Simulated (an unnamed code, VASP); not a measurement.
# One calculation of InP, two programs

```
In P
1.0
     0.00000    2.91000    2.91000
     2.91000    0.00000    2.91000
     2.91000    2.91000    0.00000
In P
1 1
Cartesian
  0.0000 0.0000 0.0000
  1.4143 1.4783 1.5190
```

Alike in both runs: task single point; functional PBE0; k mesh 2 × 2 × 2; no spin polarisation.

|  | VASP | unnamed code |
| --- | --- | --- |
| version | VASP 6.6.1 | unnamed-code-dev |
| potentials or method | VASP PAW PBE potentials, release 64 (In_d, P), cutoff 400 eV | all-electron datasets in plane waves (scalar-relativistic |
| occupations | gaussian, width 0.01 eV | fixed |

|  | VASP | unnamed code | unnamed code less VASP |
| --- | --- | --- | --- |
| gap on the k mesh at the Fermi level (eV) | 2.62 | 2.51 | -0.118 |
| rms of the force components (eV/Å) | 0.479 | 0.485 | +0.0064 |

Atom by atom the forces differ by 0.006 eV/Å (rms over components). The unnamed code ran all-electron here, and VASP with PAW potentials.

The k mesh is coarse, so the values compare programs but aren't converged.
